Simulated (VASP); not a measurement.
# MgAl14N16 (a cell with a defect) in VASP: notebook

Runs on MgAl14N16 (a cell with a defect). Level: PBE. Tasks: single point.

Everything below comes from runs of VASP 6.6.1. Logs are shortened: lines on timing, memory, paths and dates and some standing lists are left out, and cuts for length are marked.

### 1 The cell of the first run

The cell holds a defect, 31 atoms: a = 6.260 Å, b = 6.260 Å, c = 10.035 Å, α = 90.00°, β = 90.00°, γ = 120.00°.

### 2 Single point, PBE

INCAR reads:

```
SYSTEM = MgAl14N16
PREC     = Accurate       ! precision mode
ENCUT    = 520            ! plane-wave cutoff, eV
EDIFF    = 1E-6           ! SCF threshold, eV
ISMEAR   = -1             ! smearing method
SIGMA    = 0.01           ! smearing width, eV
LREAL    = Auto         
LASPH    = .True.         ! aspherical terms in the spheres
NELM     = 120            ! most SCF steps
ALGO     = Normal         ! electronic algorithm
ISIF     = 2              ! what is computed and relaxed
LWAVE    = .False.        ! write WAVECAR
LCHARG   = .False.        ! write CHGCAR
GGA      = PE             ! functional
NELECT   = 128.0        
NBANDS   = 83             ! bands
GGA_COMPAT= .False.
```

KPOINTS reads:

```
Automatic mesh
0
Gamma
  1 1 1
  0.25 0.25 0.25
```

POSCAR reads:

```
MgAl14N16
1.0
    6.2595139100      0.0000000600      0.0000000000
   -3.1297570100      5.4208980300      0.0000000000
    0.0000000000      0.0000000000     10.0348065900
Mg N Al
1 16 14
Direct
    0.3262984062      0.1746005874      0.2728317657
    0.3454175661      0.1556315899      0.4756344786
    0.1596698788      0.3413059940      0.1826367039
    0.3326049266      0.1684648881      0.9503261388
    0.1627864152      0.3383511330      0.7147454149
    0.3478415042      0.6755386209      0.4344056820
    0.1607526526      0.8218361544      0.1918959755
    0.3338852870      0.6775058228      0.9416133650
    0.1610647867      0.8251411419      0.6890420795
    0.8256562247      0.1531085709      0.4344398630
    0.6788989573      0.3399290946      0.1919445066
    0.8234767797      0.1670606873      0.9415719093
    0.6757074926      0.3398217324      0.6891000776
    0.8364460585      0.6643869576      0.4403349442
    0.6691947316      0.8314085480      0.1877019734
    0.8313070547      0.6696798077      0.9410165423
    0.6674118619      0.8334454799      0.6917333122
    0.3217976872      0.1793481403      0.6662802058
    0.1679905269      0.3330440787      0.9947855906
    0.3281329536      0.6619759236      0.2535685145
    0.1734060099      0.8129759987      0.4958981476
    0.3297109980      0.6664196523      0.7504021062
    0.1710971388      0.8447690704      1.0057200315
    0.8392680011      0.1730667031      0.2536058844
    0.6880218030      0.3274909340      0.4958827014
    0.8347073332      0.1714114423      0.7503504858
    0.6562843669      0.3299320428      1.0057287013
    0.8358647467      0.6650851814      0.2500657065
    0.6668889891      0.8340573711      0.4949674870
    0.8333864996      0.6677893460      0.7508177594
    0.6652328863      0.8358116930      1.0014348468
```

Potentials or basis: VASP PAW PBE potentials, release 64 (Mg, N, Al).

Command:

```bash
cat potpaw_PBE.64/Mg/POTCAR potpaw_PBE.64/N/POTCAR potpaw_PBE.64/Al/POTCAR > POTCAR
mpirun -np 1 vasp_std > vasp.out
```

OUTCAR:

```text
SYSTEM = MgAl14N16
   PREC = Accurate
   ENCUT = 520
   EDIFF = 1E-6
   ISMEAR = -1
   LREAL = Auto
   LASPH = .True.
   NELM = 120
   ISIF = 2
   GGA = PE
   NELECT = 128.0

 ion  position               nearest neighbor table
   1  0.326  0.175  0.273-   3 2.02   2 2.05  11 2.08   7 2.08  21 2.98  25 2.98  24 3.05  20 3.05
                            28 3.14  28 3.14  20 3.22  24 3.22  23 3.22  27 3.22  19 3.28
   2  0.345  0.156  0.476-  25 1.87  21 1.87  18 1.93   1 2.05
   3  0.160  0.341  0.183-  24 1.88  20 1.88  19 1.89   1 2.02
   4  0.333  0.168  0.950-  19 1.84  27 1.84  23 1.84
   5  0.163  0.338  0.715-  18 1.79  26 1.81  22 1.81
   6  0.348  0.676  0.434-  21 1.80  20 1.82  29 1.83
   7  0.161  0.822  0.192-  28 1.86  23 1.87  20 1.88   1 2.08
   8  0.334  0.678  0.942-  31 1.89  23 1.90  22 1.92  19 1.94
   9  0.161  0.825  0.689-  22 1.88  30 1.88  18 1.94  21 1.94
  10  0.826  0.153  0.434-  25 1.80  24 1.82  29 1.83
  11  0.679  0.340  0.192-  28 1.86  27 1.87  24 1.88   1 2.08
  12  0.823  0.167  0.942-  31 1.89  27 1.90  26 1.92  19 1.94
  13  0.676  0.340  0.689-  26 1.88  30 1.88  18 1.93  25 1.94
  14  0.836  0.664  0.440-  28 1.91  25 1.91  21 1.91  29 1.92
  15  0.669  0.831  0.188-  31 1.87  28 1.91  20 1.96  24 1.97
  16  0.831  0.670  0.941-  31 1.90  30 1.91  27 1.95  23 1.95
  17  0.667  0.833  0.692-  30 1.89  22 1.92  26 1.92  29 1.97
  18  0.322  0.179  0.666-   5 1.79   2 1.93  13 1.93   9 1.94  25 2.63  21 2.63  26 3.14  22 3.14
                            30 3.25  30 3.25  26 3.34  22 3.34
  19  0.168  0.333  0.995-   4 1.84   3 1.89   8 1.94  12 1.94  22 3.05  26 3.05  23 3.07  27 3.07
                            31 3.13  31 3.13  24 3.15  20 3.15  27 3.20  23 3.20   1 3.28
  20  0.328  0.662  0.254-   6 1.82   7 1.88   3 1.88  15 1.96  21 2.94  29 3.04   1 3.05  24 3.06
                            28 3.09  23 3.10  31 3.12  19 3.15  28 3.17  24 3.20   1 3.22
  21  0.173  0.813  0.496-   6 1.80   2 1.87  14 1.91   9 1.94  18 2.63  20 2.94   1 2.98  29 3.03
                            22 3.04  25 3.04  28 3.07  30 3.16  25 3.22  29 3.24
  22  0.330  0.666  0.750-   5 1.81   9 1.88   8 1.92  17 1.92  21 3.04  19 3.05  26 3.10  31 3.11
                            30 3.11  18 3.14  23 3.15  29 3.15  30 3.15  26 3.16  18 3.34
  23  0.171  0.845  0.006-   4 1.84   7 1.87   8 1.90  16 1.95  27 3.04  28 3.05  19 3.07  20 3.10
                            31 3.12  31 3.14  30 3.15  22 3.15  19 3.20  27 3.22   1 3.22
  24  0.839  0.173  0.254-  10 1.82   3 1.88  11 1.88  15 1.97  25 2.94  29 3.04   1 3.05  20 3.06
                            28 3.09  27 3.10  31 3.12  19 3.15  28 3.17  20 3.20   1 3.22
  25  0.688  0.327  0.496-  10 1.80   2 1.87  14 1.91  13 1.94  18 2.63  24 2.94   1 2.98  29 3.02
                            26 3.04  21 3.04  28 3.07  30 3.16  21 3.22  29 3.24
  26  0.835  0.171  0.750-   5 1.81  13 1.88  12 1.92  17 1.92  25 3.04  19 3.05  22 3.10  31 3.11
                            30 3.11  18 3.14  27 3.15  30 3.15  29 3.15  22 3.16  18 3.34
  27  0.656  0.330  0.006-   4 1.84  11 1.87  12 1.90  16 1.95  23 3.04  28 3.05  19 3.07  24 3.10
                            31 3.12  31 3.14  30 3.15  26 3.15  19 3.20  23 3.22   1 3.22
[... 201 lines left out ...]
   IALGO  =     38    algorithm
   IMIX   =      4    mixing-type and parameters
     AMIX     =   0.40;   BMIX     =  1.00
     AMIX_MAG =   1.60;   BMIX_MAG =  1.00
  volume/ion in A,a.u.               =      10.98        74.12
  Fermi-wavevector in a.u.,A,eV,Ry     =   1.181511  2.232733 18.993310  1.395969
  Thomas-Fermi vector in A             =   2.317783
   LORBIT       =      0    0 simple, 1 ext, 2 COOP (PROOUT), +10 PAW based schemes
   GGA     = PE    functional components
   LHFCALC =     F    Hartree Fock is set to
   AEXX    =    0.0000 exact exchange contribution
   IVDW    =     0    specifies the selected vdW correction
   LEPSILON=     F    determine dielectric tensor
   LRPA    =     F    only Hartree local field effects (RPA)
 non-spin polarized calculation
  energy-cutoff  :      520.00
  volume of cell :      340.50
 maximum number of plane-waves:      9148
 NGX is ok and might be reduce to    48
   NGX = 23   NGY = 23   NGZ = 37

 number of electron     127.9999996 magnetization

 Free energy of the ion-electron system (eV)
  ---------------------------------------------------
  ext. energy  EPLUGINS =         0.00000000
  ---------------------------------------------------
  free energy    TOTEN  =      -198.62407247 eV

  energy without entropy =     -198.62407247  energy(sigma->0) =     -198.62407247

 E-fermi :   6.7144     XC(G=0): -10.7753

 val. band max:        6.4268318419   @ k =   0.5000   0.2500   0.2500
 cond. band min:      10.7555721636   @ k =   0.5000  -0.2500   0.2500
 fundamental gap:      4.3287403218
 Fermi energy:         6.7143688567

 k-point     1 :       0.2500    0.2500    0.2500
  band No.  band energies     occupation
      1      -9.4898      2.00000
      2      -8.9782      2.00000
      3      -8.8926      2.00000
      4      -8.6612      2.00000
      5      -8.4201      2.00000
      6      -8.3029      2.00000
[... 463 lines left out ...]
     75      12.3018      0.00000
     76      12.5453      0.00000
 [bands above 76 left out]

------------------------ aborting loop because EDIFF is reached ----------------------------------------

  FORCE on cell =-STRESS in cart. coord.  units (eV):
  Direction    XX          YY          ZZ          XY          YZ          ZX
  --------------------------------------------------------------------------------------
  -------------------------------------------------------------------------------------
  Total       42.4589114     41.5880727     47.9422313     -0.6618032      0.2361998     -0.4667320
  in kB      199.7830238    195.6854434    225.5838319     -3.1140000      1.1113970     -2.1961265
  external PRESSURE =     207.0174330 kB  Pullay stress =       0.0000000 kB

 VOLUME and BASIS-vectors are now :
 -----------------------------------------------------------------------------
  energy-cutoff  :      520.00
  volume of cell :      340.50
      direct lattice vectors                 reciprocal lattice vectors
     6.259513910  0.000000060  0.000000000     0.159756813  0.092235641  0.000000000
    -3.129757010  5.420898030  0.000000000    -0.000000002  0.184471279  0.000000000
     0.000000000  0.000000000 10.034806590     0.000000000  0.000000000  0.099653141

 POSITION                                       TOTAL-FORCE (eV/Angst)
 -----------------------------------------------------------------------------------
      1.49601      0.94649      2.73781         0.085579     -0.051114      0.022664
      1.67506      0.84366      4.77290         0.162467     -0.097689      0.044746
     -0.06875      1.85019      1.83272        -0.235672      0.141949      0.096797
      1.55469      0.91323      9.53634         0.226591     -0.134113      0.047810
     -0.03999      1.83417      7.17233        -0.245632      0.138516      0.077095
      0.06305      3.66203      4.35918         0.140510     -0.101847      0.068325
[... 23 lines left out ...]
      3.12658      3.62002      7.53431         0.119531     -0.083937      0.025388
      1.54815      4.53085      0.01440        -0.129351      0.070151      0.010540
 -----------------------------------------------------------------------------------
    total drift:                               -0.008570     -0.003232      0.025962

  FREE ENERGIE OF THE ION-ELECTRON SYSTEM (eV)
  ---------------------------------------------------
  free  energy   TOTEN  =      -198.6240724672 eV

  energy  without entropy=     -198.6240724672  energy(sigma->0) =     -198.62407247
```

OSZICAR:

```text
N       E                     dE             d eps       ncg     rms          rms(c)
DAV:   1     0.617028121739E+03    0.61703E+03   -0.60491E+04   996   0.140E+03
DAV:   2    -0.182496883391E+03   -0.79953E+03   -0.77294E+03  1262   0.284E+02
DAV:   3    -0.239940117451E+03   -0.57443E+02   -0.57083E+02  1192   0.820E+01
DAV:   4    -0.240919140233E+03   -0.97902E+00   -0.97488E+00  1184   0.114E+01
DAV:   5    -0.240943197874E+03   -0.24058E-01   -0.24036E-01  1216   0.176E+00    0.356E+01
DAV:   6    -0.198692438252E+03    0.42251E+02   -0.18524E+02  1128   0.393E+01    0.122E+01
DAV:   7    -0.198832339031E+03   -0.13990E+00   -0.60788E+00  1192   0.851E+00    0.835E+00
DAV:   8    -0.198642052868E+03    0.19029E+00   -0.69602E-01  1184   0.340E+00    0.172E+00
DAV:   9    -0.198619257537E+03    0.22795E-01   -0.12119E-01  1224   0.162E+00    0.756E-01
DAV:  10    -0.198623010708E+03   -0.37532E-02   -0.70716E-02  1208   0.883E-01    0.492E-01
DAV:  11    -0.198623309904E+03   -0.29920E-03   -0.93207E-03  1240   0.418E-01    0.254E-01
DAV:  12    -0.198624065468E+03   -0.75556E-03   -0.39671E-03  1176   0.257E-01    0.625E-02
DAV:  13    -0.198624063758E+03    0.17102E-05   -0.73509E-04  1184   0.109E-01    0.375E-02
DAV:  14    -0.198624070306E+03   -0.65482E-05   -0.70963E-05  1192   0.352E-02    0.227E-02
DAV:  15    -0.198624072222E+03   -0.19155E-05   -0.17789E-05  1176   0.154E-02    0.103E-02
DAV:  16    -0.198624072467E+03   -0.24561E-06   -0.64781E-06  1128   0.104E-02
   1 F= -.19862407E+03 E0= -.19862407E+03  d E =-.107966E-12
```

Run time: 6.8 min. Hardware: 1 thread of Intel Xeon 8481C, shared host; peak memory 0.48 GiB.

Results:

```yaml
Free_energy: -198.6241 eV
Largest_force: 0.292 eV/Å
```

Forces in eV/Å, atoms in the order of the input:
```
Mg   0.086 -0.051  0.023
N    0.162 -0.098  0.045
N   -0.236  0.142  0.097
N    0.227 -0.134  0.048
N   -0.246  0.139  0.077
N    0.141 -0.102  0.068
N   -0.122  0.123 -0.070
N    0.180 -0.104  0.008
N   -0.149  0.123  0.004
N    0.149 -0.064  0.071
N   -0.158  0.064 -0.072
N    0.183 -0.097  0.013
N   -0.166  0.085 -0.002
N    0.129 -0.067 -0.178
N   -0.116  0.092  0.028
N    0.168 -0.094 -0.075
N   -0.161  0.107 -0.127
Al   0.102 -0.069 -0.028
Al  -0.120  0.067  0.014
Al   0.119 -0.104 -0.033
Al  -0.080  0.144  0.020
Al   0.099 -0.107 -0.019
Al  -0.115  0.086 -0.003
Al   0.137 -0.076 -0.034
Al  -0.161 -0.005  0.022
Al   0.139 -0.043 -0.017
Al  -0.131  0.051 -0.003
Al   0.059 -0.051  0.057
Al  -0.108  0.057  0.033
Al   0.120 -0.084  0.025
Al  -0.129  0.070  0.011
```

Caveat: the k points lie up to 0.58 Å⁻¹ apart; the cell carries a net charge on a neutralising background, which shifts energy and pressure; the cell is charged against a uniform background, so pressure and absolute levels hang on convention.

### 3 Single point, PBE

INCAR reads:

```
  PREC = Accurate
  ENCUT = 520
  EDIFF = 1E-6
  ISMEAR = -1
  SIGMA = 0.01
  LREAL = Auto
  LASPH = T
  NELM = 120
  ALGO = Normal
  ISIF = 2
  LWAVE = F
  LCHARG = F
  GGA = PE
  NBANDS = 83
  NELECT = 128.0
  GGA_COMPAT = F
```

KPOINTS is that of step 2.

POSCAR reads:

```
MgAl14N16
1.0
    6.2595139100      0.0000000600      0.0000000000
   -3.1297570100      5.4208980300      0.0000000000
    0.0000000000      0.0000000000     10.0348065900
Mg N Al
1 16 14
Direct
    0.2917102528      0.2080699501      0.3017363586
    0.3540442481      0.1470909385      0.4865509819
    0.1456570874      0.3552760042      0.1808197282
    0.3288719831      0.1721235070      0.9459512662
    0.1670628311      0.3342390836      0.7138534197
    0.3510547209      0.6668616452      0.4307377488
    0.1568537982      0.8432394347      0.1953228478
    0.3308383292      0.6807886737      0.9428033231
    0.1630621394      0.8167355235      0.6915569262
    0.8342839819      0.1499487623      0.4306374977
    0.6574054304      0.3437686801      0.1952902612
    0.8203721171      0.1701057547      0.9427593761
    0.6844214678      0.3380360503      0.6915396862
    0.8407895347      0.6602898505      0.4419283979
    0.6625298375      0.8382352767      0.1862599925
    0.8288145522      0.6719183667      0.9419494950
    0.6704053754      0.8307289558      0.6917354049
    0.3295680473      0.1715857733      0.6772820123
    0.1643879007      0.3366495699      0.9960930398
    0.3233680287      0.6789500485      0.2493923503
    0.1784064947      0.8051490667      0.4984656112
    0.3321753552      0.6610159350      0.7525043888
    0.1685261515      0.8516050227      1.0081027381
    0.8218375051      0.1775301703      0.2492771512
    0.6959866908      0.3226992924      0.4983865862
    0.8402177944      0.1690201410      0.7524575519
    0.6494293186      0.3324557944      1.0080309879
    0.8300127156      0.6705719108      0.2505419489
    0.6709856436      0.8301165111      0.4942436065
    0.8363389561      0.6648414949      0.7522011443
    0.6625621237      0.8384429914      1.0008133101
```

Potentials or basis: VASP PAW PBE potentials, release 64 (Mg, N, Al).

Command:

```bash
cat potpaw_PBE.64/Mg/POTCAR potpaw_PBE.64/N/POTCAR potpaw_PBE.64/Al/POTCAR > POTCAR
mpirun -np 1 vasp_std > vasp.out
```

Run time: 5.5 min. Hardware: 1 thread of Intel Xeon 8481C, shared host; peak memory 0.49 GiB.

It converged, with:

```
Free energy   : -198.2924 eV
Largest force : 1.003 eV/Å
```

Forces on the atoms (eV/Å):
```
Mg   0.687 -0.383 -0.622
N    0.079 -0.048 -0.043
N   -0.233  0.129  0.128
N    0.206 -0.122  0.122
N   -0.268  0.149  0.135
N    0.081  0.016  0.154
N   -0.132  0.061 -0.059
N    0.170 -0.095  0.022
N   -0.168  0.165 -0.015
N    0.021 -0.072  0.157
N   -0.122  0.089 -0.062
N    0.154 -0.096  0.027
N   -0.227  0.067 -0.018
N    0.073 -0.043 -0.199
N   -0.092  0.057  0.085
N    0.179 -0.088  0.009
N   -0.181  0.108 -0.100
Al   0.045 -0.022 -0.110
Al  -0.119  0.073 -0.021
Al   0.133 -0.151  0.070
Al  -0.116  0.184  0.039
Al   0.085 -0.085 -0.017
Al  -0.106  0.071  0.000
Al   0.202 -0.045  0.076
Al  -0.218  0.002  0.040
Al   0.120 -0.034 -0.016
Al  -0.115  0.046  0.006
Al   0.061 -0.036  0.088
Al  -0.163  0.093  0.051
Al   0.101 -0.067  0.042
Al  -0.138  0.076  0.029
```

Levels at points of the mesh, in eV from the Fermi level:
| k point | band 60 | band 61 | band 62 | band 63 | band 64 | band 65 | band 66 | band 67 | band 68 | band 69 |
| --- | --- | --- | --- | --- | --- | --- | --- | --- | --- | --- |
| (0.25, 0.25, 0.25) | -1.51 | -1.31 | -0.99 | -0.54 | -0.35 | 4.11 | 4.55 | 4.70 | 4.77 | 4.95 |

Caveat: the k points lie up to 0.58 Å⁻¹ apart; the cell carries a net charge on a neutralising background, which shifts energy and pressure; the cell is charged against a uniform background, so pressure and absolute levels hang on convention.

(Part 1 of 2 ends here.)
